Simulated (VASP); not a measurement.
# Mn3Si (Pmmm) in VASP: single point with PBE

Aim: the single point of Mn3Si with PBE.

Program: VASP 6.6.1. These are calculated values, not measurements. Logs are shortened: lines on timing, memory, paths and dates and some standing lists are left out, and cuts for length are marked.

## 1. The cell of the first run

The structure is orthorhombic, space group Pmmm (No. 47). Conventional cell: a = 3.107 Å, b = 4.114 Å, c = 4.608 Å, α = 90.00°, β = 90.00°, γ = 90.00°. Mn (site symmetry mm2) has 2 Si at 1.94 Å and 2 Mn at 2.29 to 2.32 Å within 2.6 Å. Mn (site symmetry mmm) has 2 Si at 2.06 Å within 2.7 Å. Si (site symmetry mmm) has 6 Mn at 1.94 to 2.06 Å within 2.6 Å.

The cell was generated, and may not be a known phase.

## 2. Single point, PBE, collinear spin, ferrimagnetic start

Contents of INCAR:

```
SYSTEM = Mn3Si
PREC = Accurate
ENCUT = 520
EDIFF = 1E-6
ISMEAR = 0
SIGMA = 0.1
LREAL = .False.
LASPH = .True.
NELM = 150
ALGO = Normal
ISIF = 2
LWAVE = .False.
LCHARG = .True.
ISPIN = 2
MAGMOM = 4 -4 4 0
LORBIT = 11
LMAXMIX = 4
GGA = PE
LELF = .True.
LVHAR = .True.
NBANDS = 34
```

Contents of KPOINTS:

```
regular mesh
0
Gamma
  6 4 4
  0 0 0
```

Contents of POSCAR:

```
Mn3Si
1.0
    3.1073418200      0.0000000000      0.0000000000
    0.0000000000      4.1143741800      0.0000000000
    0.0000000000      0.0000000000      4.6084674300
Mn Si
3 1
Direct
    0.0000000000      0.0000000000      0.7516978500
    0.0000000000      0.0000000000      0.2483021500
    0.5000000000      0.5000000000      0.5000000000
    0.5000000000      0.0000000000      0.5000000000
```

Potentials or basis: VASP PAW PBE potentials, release 64 (Mn_pv, Si).

Command:

```bash
$ cat potpaw_PBE.64/Mn_pv/POTCAR potpaw_PBE.64/Si/POTCAR > POTCAR
$ mpirun -np 1 vasp_std > vasp.out
```

OUTCAR:

```text
SYSTEM = Mn3Si
   PREC = Accurate
   ENCUT = 520
   EDIFF = 1E-6
   ISMEAR = 0
   LREAL = .False.
   LASPH = .True.
   NELM = 150
   ISIF = 2
   ISPIN = 2
   LORBIT = 11
   GGA = PE

 ion  position               nearest neighbor table
   1  0.000  0.000  0.752-   4 1.94   4 1.94   2 2.29   2 2.32   3 2.83   3 2.83   3 2.83   3 2.83

   2  0.000  0.000  0.248-   4 1.94   4 1.94   1 2.29   1 2.32   3 2.83   3 2.83   3 2.83   3 2.83

   3  0.500  0.500  0.500-   4 2.06   4 2.06   1 2.83   1 2.83   2 2.83   2 2.83   1 2.83   2 2.83
                             1 2.83   2 2.83
   4  0.500  0.000  0.500-   1 1.94   2 1.94   1 1.94   2 1.94   3 2.06   3 2.06

  LATTYP: Found a simple orthorhombic cell.
 ALAT       =     3.1073418200
 B/A-ratio  =     1.3240816165
 C/A-ratio  =     1.4830899518

  Lattice vectors:

 A1 = (   3.1073418200,   0.0000000000,   0.0000000000)
 A2 = (   0.0000000000,   4.1143741800,   0.0000000000)
 A3 = (   0.0000000000,   0.0000000000,   4.6084674300)

Analysis of symmetry for initial positions (statically):
=====================================================================
 Subroutine PRICEL returns:
 Original cell was already a primitive cell.

 Routine SETGRP: Setting up the symmetry group for a
 simple orthorhombic supercell.

 Subroutine GETGRP returns: Found  8 space group operations
 (whereof  8 operations were pure point group operations)
 out of a pool of  8 trial point group operations.

The static configuration has the point symmetry D_2h.

Analysis of symmetry for dynamics (positions and initial velocities):
=====================================================================
 Subroutine PRICEL returns:
 Original cell was already a primitive cell.

 Routine SETGRP: Setting up the symmetry group for a
 simple orthorhombic supercell.

 Subroutine GETGRP returns: Found  8 space group operations
 (whereof  8 operations were pure point group operations)
 out of a pool of  8 trial point group operations.

The dynamic configuration has the point symmetry D_2h.

Analysis of structural, dynamic, and magnetic symmetry:
=====================================================================
 Subroutine PRICEL returns:
 Original cell was already a primitive cell.

 Routine SETGRP: Setting up the symmetry group for a
 simple orthorhombic supercell.

 Subroutine GETGRP returns: Found  4 space group operations
 (whereof  4 operations were pure point group operations)
 out of a pool of  8 trial point group operations.

The overall configuration has the point symmetry C_2v.

 Subroutine INISYM returns: Found  4 space group operations
 (whereof  4 operations are pure point group operations),
 and found     1 'primitive' translations

----------------------------------------------------------------------------------------

                                     Primitive cell

  volume of cell :      58.9182

  direct lattice vectors                    reciprocal lattice vectors
     3.107341820  0.000000000  0.000000000     0.321818473  0.000000000  0.000000000
     0.000000000  4.114374180  0.000000000     0.000000000  0.243050329  0.000000000
     0.000000000  0.000000000  4.608467430     0.000000000  0.000000000  0.216991877

  length of vectors
     3.107341820  4.114374180  4.608467430     0.321818473  0.243050329  0.216991877

  position of ions in fractional coordinates (direct lattice)
     0.000000000  0.000000000  0.751697850
     0.000000000  0.000000000  0.248302150
     0.500000000  0.500000000  0.500000000
     0.500000000  0.000000000  0.500000000

  ion indices of the primitive-cell ions
   primitive index   ion index
                 1           1
                 2           2
                 3           3
                 4           4

----------------------------------------------------------------------------------------

 KPOINTS: regular mesh

Automatic generation of k-mesh.
 Grid dimensions read from file:
 generate k-points for:    6    4    4

 Generating k-lattice:

  Cartesian coordinates                     Fractional coordinates (reciprocal lattice)
     0.053636412  0.000000000  0.000000000     0.166666667  0.000000000  0.000000000
     0.000000000  0.060762582  0.000000000     0.000000000  0.250000000  0.000000000
     0.000000000  0.000000000  0.054247969     0.000000000  0.000000000  0.250000000

  Length of vectors
     0.053636412  0.060762582  0.054247969

  Shift w.r.t. Gamma in fractional coordinates (k-lattice)
     0.000000000  0.000000000  0.000000000

 Subroutine IBZKPT returns following result:
 ===========================================

 Found     36 irreducible k-points:

 Following reciprocal coordinates:
            Coordinates               Weight
  0.000000  0.000000  0.000000      1.000000
  0.166667  0.000000  0.000000      2.000000
  0.333333  0.000000  0.000000      2.000000
  0.500000  0.000000  0.000000      1.000000
  0.000000  0.250000  0.000000      2.000000
  0.166667  0.250000  0.000000      4.000000
[... 16 lines left out ...]
  0.333333  0.500000  0.250000      4.000000
  0.500000  0.500000  0.250000      2.000000
 [... further k-points ...]
   k-points           NKPTS =     36   k-points in BZ     NKDIM =     36   number of bands    NBANDS=     34
   number of dos      NEDOS =    301   number of ions     NIONS =      4
   total plane-waves  NPLWV =  27648
   dimension x,y,z NGX =    24 NGY =   32 NGZ =   36
   dimension x,y,z NGXF=    48 NGYF=   64 NGZF=   72
   ions per type =               3   1
   NGX,Y,Z   is equivalent  to a cutoff of  12.84, 12.93, 12.99 a.u.
   NGXF,Y,Z  is equivalent  to a cutoff of  25.68, 25.86, 25.97 a.u.
 SYSTEM =  Mn3Si
   PREC   = accura    normal or accurate (medium, high low for compatibility)
   ISTART =      0    job   : 0-new  1-cont  2-samecut
   ICHARG =      2    charge: 1-file 2-atom 10-const
   ISPIN  =      2    spin polarized calculation?
   LNONCOLLINEAR =      F non collinear calculations
   LSORBIT =      F    spin-orbit coupling
   LASPH  =      T    aspherical Exc in radial PAW
   ENCUT  =  520.0 eV  38.22 Ry    6.18 a.u.   5.78  7.65  8.57*2*pi/ulx,y,z
   NELM   =    150;   NELMIN=  2; NELMDL= -5     # of ELM steps
   EDIFF  = 0.1E-05   stopping-criterion for ELM
   LREAL  =      F    real-space projection
   EDIFFG = 0.1E-04   stopping-criterion for IOM
   NSW    =      0    number of steps for IOM
   IBRION =     -1    ionic relax: 0-MD 1-quasi-New 2-CG
   NFREE  =      0    steps in history (QN), initial steepest desc. (CG)
   ISIF   =      2    stress and relaxation
   ISYM   =      2    0-nonsym 1-usesym 2-fastsym
   POTIM  = 0.5000    time-step for ionic-motion
   TEBEG  =    0.0;   TEEND  =   0.0 temperature during run
   PSTRESS=    0.0 pullay stress
   NELECT =      43.0000    total number of electrons
   NUPDOWN=      -1.0000    fix difference up-down
   EMIN   =  10.00;   EMAX   =-10.00  energy-range for DOS
   EFERMI =   0.00;   METHOD = LEGACY
   ISMEAR =     0;   SIGMA  =   0.10  broadening in eV -4-tet -1-fermi 0-gaus
   EFERMI_NEDOS =   21; number of points for ismear=-14 and -15
   IALGO  =     38    algorithm
   IMIX   =      4    mixing-type and parameters
     AMIX     =   0.40;   BMIX     =  1.00
     AMIX_MAG =   1.60;   BMIX_MAG =  1.00
  volume/ion in A,a.u.               =      14.73        99.40
  Fermi-wavevector in a.u.,A,eV,Ry     =   1.473945  2.785352 29.558835  2.172513
  Thomas-Fermi vector in A             =   2.588776
   LORBIT       =     11    0 simple, 1 ext, 2 COOP (PROOUT), +10 PAW based schemes
   GGA     = PE    functional components
   LHFCALC =     F    Hartree Fock is set to
   AEXX    =    0.0000 exact exchange contribution
   IVDW    =     0    specifies the selected vdW correction
   LEPSILON=     F    determine dielectric tensor
   LRPA    =     F    only Hartree local field effects (RPA)
 spin polarized calculation
 Gauss-broadening in eV      SIGMA  =   0.10
  energy-cutoff  :      520.00
  volume of cell :       58.92
 maximum number of plane-waves:      1632
 NGX is ok and might be reduce to    24
   NGX = 11   NGY = 15   NGZ = 17

 number of electron      42.9999960 magnetization       2.7264481

 Free energy of the ion-electron system (eV)
  ---------------------------------------------------
  ext. energy  EPLUGINS =         0.00000000
  ---------------------------------------------------
  free energy    TOTEN  =       -24.07546722 eV

  energy without entropy =      -24.05768417  energy(sigma->0) =      -24.06657569

 E-fermi :   6.9084     XC(G=0): -11.3066

 val. band max:        6.9059909285   @ k =   0.5000   0.5000   0.0000
 cond. band min:       6.9096222683   @ k =   0.5000   0.5000   0.5000
 fundamental gap:      0.0036313398
 Fermi energy:         6.9084077532

 spin component 1

 k-point     1 :       0.0000    0.0000    0.0000
  band No.  band energies     occupation
      1     -42.4105      1.00000
      2     -42.2755      1.00000
      3     -42.2268      1.00000
      4     -41.5726      1.00000
      5     -41.5034      1.00000
      6     -41.4026      1.00000
[... 853 lines left out ...]
     32      13.7859      0.00000
     33      16.3660      0.00000

 [... further k-points ...]

 spin component 2

 k-point     1 :       0.0000    0.0000    0.0000
  band No.  band energies     occupation
      1     -41.6776      1.00000
      2     -41.5269      1.00000
      3     -41.3853      1.00000
      4     -40.0091      1.00000
      5     -39.9042      1.00000
      6     -39.8713      1.00000
[... 853 lines left out ...]
     32      14.1976      0.00000
     33      16.4474      0.00000

 [... further k-points ...]

 [bands above 33 left out]

------------------------ aborting loop because EDIFF is reached ----------------------------------------

  FORCE on cell =-STRESS in cart. coord.  units (eV):
  Direction    XX          YY          ZZ          XY          YZ          ZX
  --------------------------------------------------------------------------------------
  -------------------------------------------------------------------------------------
  Total       24.6120462     11.1966292     17.0732489      0.0000000      0.0000000      0.0000000
  in kB      669.2817229    304.4728269    464.2772623      0.0000000      0.0000000      0.0000000
  external PRESSURE =     479.3439374 kB  Pullay stress =       0.0000000 kB

 VOLUME and BASIS-vectors are now :
 -----------------------------------------------------------------------------
  energy-cutoff  :      520.00
  volume of cell :       58.92
      direct lattice vectors                 reciprocal lattice vectors
     3.107341820  0.000000000  0.000000000     0.321818473  0.000000000  0.000000000
     0.000000000  4.114374180  0.000000000     0.000000000  0.243050329  0.000000000
     0.000000000  0.000000000  4.608467430     0.000000000  0.000000000  0.216991877

 POSITION                                       TOTAL-FORCE (eV/Angst)
 -----------------------------------------------------------------------------------
      0.00000      0.00000      3.46418         0.000000      0.000000      9.086279
      0.00000      0.00000      1.14429         0.000000      0.000000     -9.044212
      1.55367      2.05719      2.30423         0.000000      0.000000      0.152101
      1.55367      0.00000      2.30423         0.000000      0.000000     -0.194168
 -----------------------------------------------------------------------------------
    total drift:                                0.000000      0.000000      0.000131

  FREE ENERGIE OF THE ION-ELECTRON SYSTEM (eV)
  ---------------------------------------------------
  free  energy   TOTEN  =       -24.0754672176 eV

  energy  without entropy=      -24.0576841661  energy(sigma->0) =      -24.06657569

 total charge

# of ion       s       p       d       tot
------------------------------------------
    1        0.405   6.353   5.494  12.251
    2        0.408   6.360   5.482  12.249
    3        0.338   6.312   5.183  11.832
    4        0.914   1.326   0.000   2.241
--------------------------------------------------
tot          2.064  20.352  16.158  38.574

 magnetization (x)

# of ion       s       p       d       tot
------------------------------------------
    1        0.003  -0.006   1.523   1.520
    2       -0.030  -0.038  -1.428  -1.496
    3        0.024   0.021   2.660   2.705
    4       -0.008  -0.030   0.000  -0.038
--------------------------------------------------
tot         -0.011  -0.054   2.755   2.690
```

Wall time 5.1 min (1 thread of Intel Xeon 8259CL, shared host); peak memory 0.25 GiB.

What came out:

```yaml
Free_energy: -24.0755 eV
Pressure: 47.9 GPa
Largest_force: 9.086 eV/Å
Net_moment: 2.73 μB per cell
Site_moments: Mn +1.52, -1.50, +2.71; Si -0.04 μB
Valence_electrons_inside_the_program's_atomic_spheres: Mn 12.25, 11.83 (each value once); Si 2.24
```

Forces in eV/Å, atoms in the order of the input:
```
Mn   0.000  0.000  9.086
Mn   0.000  0.000 -9.044
Mn   0.000  0.000  0.152
Si   0.000  0.000 -0.194
```

Stress tensor (GPa, compression positive):
```
66.93  0.00  0.00
 0.00 30.45  0.00
 0.00  0.00 46.43
```

Caveat: the k points lie up to 0.38 Å⁻¹ apart; forces of over 1 eV/Å act on the atoms, so gaps and moduli don't describe the material at rest.
